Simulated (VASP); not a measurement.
# Al16Cu in VASP: single point with PBE+D3(BJ)

Aim: the single point of Al16Cu with PBE+D3(BJ).

Everything below comes from runs of VASP 6.6.1. Logs are shortened: lines on timing, memory, paths and dates and some standing lists are left out, and cuts for length are marked.

**1. The cell of the first run**

The cell holds a slab with vacuum, 17 atoms: a = 5.632 Å, b = 7.965 Å, c = 21.229 Å, α = 90.00°, β = 90.00°, γ = 90.00°.

**2. Single point, PBE+D3(BJ)**

The input, INCAR:

```
SYSTEM = Al16Cu
PREC = Accurate
ENCUT = 520
EDIFF = 1E-6
ISMEAR = 0
SIGMA = 0.1
LREAL = Auto
LASPH = .True.
NELM = 60
ALGO = Normal
ISIF = 2
LWAVE = .False.
LCHARG = .False.
LDIPOL = .True.
IDIPOL = 3
DIPOL = 0.5 0.5 0.301
GGA = PE
IVDW = 12
NBANDS = 44
```

The input, KPOINTS:

```
regular mesh
0
Gamma
  5 4 1
  0 0 0
```

The input, POSCAR:

```
Al16Cu
1.0
    5.6324246412      0.0000000000      0.0000000000
    0.0000000000      7.9654513166      0.0000000000
    0.0000000000      0.0000000000     21.2293510975
Al Cu
16 1
Direct
    0.2500000000      0.2500000000      0.1884183827
    0.2500000000      0.7500000000      0.1884183827
    0.7500000000      0.2500000000      0.1884183827
    0.7500000000      0.7500000000      0.1884183827
    0.0000000000      0.0000000000      0.2547466541
    0.0000000000      0.5000000000      0.2547466541
    0.5000000000      0.0000000000      0.2547466541
    0.5000000000      0.5000000000      0.2547466541
    0.2500000000      0.2500000000      0.3240951258
    0.2500000000      0.7500000000      0.3240951258
    0.7500000000      0.2500000000      0.3240951258
    0.7500000000      0.7500000000      0.3240951258
    0.0000000000      0.0000000000      0.3876402562
    0.0000000000      0.5000000000      0.3876402562
    0.5000000000      0.0000000000      0.3876402562
    0.5000000000      0.5000000000      0.3876402562
    0.0833333333      0.1875000000      0.4912703667
```

Potentials or basis: VASP PAW PBE potentials, release 64 (Al, Cu).

Run with:

```bash
> cat potpaw_PBE.64/Al/POTCAR potpaw_PBE.64/Cu/POTCAR > POTCAR
> mpirun -np 1 vasp_std > vasp.out
```

OUTCAR:

```text
SYSTEM = Al16Cu
   PREC = Accurate
   ENCUT = 520
   EDIFF = 1E-6
   ISMEAR = 0
   LREAL = Auto
   LASPH = .True.
   NELM = 60
   ISIF = 2
   GGA = PE
   IVDW = 12
 IVDW          = 12

 ion  position               nearest neighbor table
   1  0.250  0.250  0.188-   3 2.82   3 2.82   6 2.82   7 2.82   8 2.82   5 2.82   9 2.88
   2  0.250  0.750  0.188-   4 2.82   4 2.82   6 2.82   7 2.82   8 2.82   5 2.82  10 2.88
   3  0.750  0.250  0.188-   1 2.82   1 2.82   6 2.82   7 2.82   8 2.82   5 2.82  11 2.88
   4  0.750  0.750  0.188-   2 2.82   2 2.82   6 2.82   7 2.82   8 2.82   5 2.82  12 2.88
   5  0.000  0.000  0.255-   7 2.82   7 2.82   3 2.82   4 2.82   1 2.82   2 2.82  13 2.82  11 2.85
                            12 2.85   9 2.85  10 2.85
   6  0.000  0.500  0.255-   8 2.82   8 2.82   3 2.82   4 2.82   1 2.82   2 2.82  14 2.82  11 2.85
                            12 2.85   9 2.85  10 2.85
   7  0.500  0.000  0.255-   5 2.82   5 2.82   3 2.82   4 2.82   1 2.82   2 2.82  15 2.82  11 2.85
                            12 2.85   9 2.85  10 2.85
   8  0.500  0.500  0.255-   6 2.82   6 2.82   3 2.82   4 2.82   1 2.82   2 2.82  16 2.82  11 2.85
                            12 2.85   9 2.85  10 2.85
   9  0.250  0.250  0.324-  13 2.79  14 2.79  15 2.79  16 2.79  11 2.82  11 2.82   7 2.85   8 2.85
                             5 2.85   6 2.85   1 2.88
  10  0.250  0.750  0.324-  13 2.79  14 2.79  15 2.79  16 2.79  12 2.82  12 2.82   7 2.85   8 2.85
                             5 2.85   6 2.85   2 2.88
  11  0.750  0.250  0.324-  13 2.79  14 2.79  15 2.79  16 2.79   9 2.82   9 2.82   7 2.85   8 2.85
[... 5 lines left out ...]
  14  0.000  0.500  0.388-   9 2.79  10 2.79  11 2.79  12 2.79  16 2.82  16 2.82   6 2.82
  15  0.500  0.000  0.388-   9 2.79  10 2.79  11 2.79  12 2.79  13 2.82  13 2.82   7 2.82
  16  0.500  0.500  0.388-   9 2.79  10 2.79  11 2.79  12 2.79  14 2.82  14 2.82   8 2.82
  17  0.083  0.188  0.491-  13 2.70

  LATTYP: Found a simple orthorhombic cell.
 ALAT       =     5.6324246412
 B/A-ratio  =     1.4142135624
 C/A-ratio  =     3.7691318482

  Lattice vectors:

 A1 = (   5.6324246412,   0.0000000000,   0.0000000000)
 A2 = (   0.0000000000,   7.9654513166,   0.0000000000)
 A3 = (   0.0000000000,   0.0000000000,  21.2293510975)

Analysis of symmetry for initial positions (statically):
=====================================================================
 Subroutine PRICEL returns:
 Original cell was already a primitive cell.

 Routine SETGRP: Setting up the symmetry group for a
 simple orthorhombic supercell.

 Subroutine GETGRP returns: Found  1 space group operations
 (whereof  1 operations were pure point group operations)
 out of a pool of  8 trial point group operations.

The static configuration has the point symmetry C_1 .

[... 144 lines left out ...]
   EFERMI_NEDOS =   21; number of points for ismear=-14 and -15
   IALGO  =     38    algorithm
   IMIX   =      4    mixing-type and parameters
     AMIX     =   0.40;   BMIX     =  1.00
     AMIX_MAG =   1.60;   BMIX_MAG =  1.00
  volume/ion in A,a.u.               =      56.03       378.09
  Fermi-wavevector in a.u.,A,eV,Ry     =   0.647756  1.224081  5.708836  0.419588
  Thomas-Fermi vector in A             =   1.716167
   LORBIT       =      0    0 simple, 1 ext, 2 COOP (PROOUT), +10 PAW based schemes
   GGA     = PE    functional components
   LHFCALC =     F    Hartree Fock is set to
   AEXX    =    0.0000 exact exchange contribution
   IVDW    =    12    specifies the selected vdW correction
   LEPSILON=     F    determine dielectric tensor
   LRPA    =     F    only Hartree local field effects (RPA)
 non-spin polarized calculation
 Gauss-broadening in eV      SIGMA  =   0.10
  energy-cutoff  :      520.00
  volume of cell :      952.45
 maximum number of plane-waves:     25710
 NGX is ok and might be reduce to    42

 dipolmoment           0.000000      0.000000      0.991447 electrons x Angstroem

 number of electron      58.9999997 magnetization

 dipolmoment           0.000000      0.000000     -0.006079 electrons x Angstroem

 Free energy of the ion-electron system (eV)
  ---------------------------------------------------
  ext. energy  EPLUGINS =         0.00000000
  ---------------------------------------------------
  free energy    TOTEN  =       -56.75811107 eV

  energy without entropy =      -56.70573983  energy(sigma->0) =      -56.73192545

 E-fermi :  -0.4996     XC(G=0):  -4.0395

 val. band max:       -0.5045124181   @ k =   0.0000   0.2500   0.0000
 cond. band min:      -0.4872672147   @ k =   0.2000   0.2500   0.0000
 fundamental gap:      0.0172452034
 Fermi energy:        -0.4995800115

 k-point     1 :       0.0000    0.0000    0.0000
  band No.  band energies     occupation
      1     -10.9599      2.00000
      2      -8.7086      2.00000
      3      -8.6525      2.00000
      4      -8.5270      2.00000
      5      -6.4225      2.00000
      6      -6.3862      2.00000
[... 473 lines left out ...]
     40       1.9049      0.00000
     41       2.0976      0.00000
 [bands above 41 left out]

------------------------ aborting loop because EDIFF is reached ----------------------------------------

 vacuum level on the upper side and lower side of the slab       (xc-potential included)        -0.151        -0.100

 Edisp (eV)   -3.59602

 E8    (eV) :    -1.6851

  FORCE on cell =-STRESS in cart. coord.  units (eV):
  Direction    XX          YY          ZZ          XY          YZ          ZX
  --------------------------------------------------------------------------------------
  -------------------------------------------------------------------------------------
  Total     -10.76955    -4.75661    -4.42027     0.02148    -0.35249    -0.24531
  in kB     -18.11614    -8.00139    -7.43562     0.03614    -0.59294    -0.41265
  external pressure =      -11.18 kB  Pullay stress =        0.00 kB

 VOLUME and BASIS-vectors are now :
 -----------------------------------------------------------------------------
  energy-cutoff  :      520.00
  volume of cell :      952.45
      direct lattice vectors                 reciprocal lattice vectors
     5.632424641  0.000000000  0.000000000     0.177543432  0.000000000  0.000000000
     0.000000000  7.965451317  0.000000000     0.000000000  0.125542165  0.000000000
     0.000000000  0.000000000 21.229351098     0.000000000  0.000000000  0.047104596

 POSITION                                       TOTAL-FORCE (eV/Angst)
 -----------------------------------------------------------------------------------
      1.40811      1.99136      4.00000        -0.043485     -0.009921      0.178112
      1.40811      5.97409      4.00000         0.074548     -0.007116      0.170791
      4.22432      1.99136      4.00000         0.051624     -0.010199      0.184912
      4.22432      5.97409      4.00000        -0.071175     -0.009518      0.152433
      0.00000      0.00000      5.40811        -0.060527      0.044182     -0.149897
      0.00000      3.98273      5.40811        -0.036640     -0.030676     -0.124500
[... 9 lines left out ...]
      2.81621      3.98273      8.22935        -0.006151     -0.012910      0.005745
      0.46937      1.49352     10.42935        -0.070777     -0.174650     -1.343097
 -----------------------------------------------------------------------------------
    total drift:                               -0.000322      0.000118     -0.003241

  FREE ENERGIE OF THE ION-ELECTRON SYSTEM (eV)
  ---------------------------------------------------
  free  energy   TOTEN  =       -60.3541313477 eV

  energy  without entropy=      -60.3017601088  energy(sigma->0) =      -60.32794573

 vacuum level on the upper side and lower side of the slab         3.392         3.444
```

stdout:

```text
POSCAR found type information on POSCAR AlCu
 POSCAR found :  2 types and      17 ions
 scaLAPACK will be used
 LDA part: xc-table for (Slater+PW92), standard interpolation
 POSCAR, INCAR and KPOINTS ok, starting setup
 FFT: planning ... GRIDC
 FFT: planning ... GRID_SOFT
 FFT: planning ... GRID
 WAVECAR not read
 entering main loop
```

Run time: 23 min. Hardware: 1 thread of Intel Xeon Platinum 8488C (Sapphire Rapids), shared host; peak memory 0.91 GiB.

What came out:

```yaml
Free_energy: -60.3541 eV
Largest_force: 1.356 eV/Å
Band_gap_on_the_k_mesh: zero (an odd number of electrons rules out a gap without spin polarisation)
Dispersion_energy_per_atom: -0.212 eV
```

Forces in eV/Å, atoms in the order of the input:
```
Al  -0.043 -0.010  0.178
Al   0.075 -0.007  0.171
Al   0.052 -0.010  0.185
Al  -0.071 -0.010  0.152
Al  -0.061  0.044 -0.150
Al  -0.037 -0.031 -0.124
Al   0.069 -0.033 -0.112
Al   0.029  0.033 -0.100
Al   0.049  0.009 -0.095
Al   0.070  0.042  0.070
Al  -0.035 -0.022 -0.080
Al  -0.056  0.033 -0.020
Al   0.011  0.441  0.809
Al   0.024 -0.319  0.376
Al   0.001  0.025  0.077
Al  -0.006 -0.013  0.006
Cu  -0.071 -0.175 -1.343
```

Levels at points of the mesh, in eV from the Fermi level:
```
           k point  band 27  band 28  band 29  band 30  band 31  band 32  band 33  band 34
(0.00, 0.00, 0.00)    -0.74    -0.69    -0.59    -0.34    -0.17     0.17     0.23     1.01
(0.00, 0.50, 0.00)    -0.89    -0.84    -0.84    -0.21     0.24     0.26     0.28     0.47
```
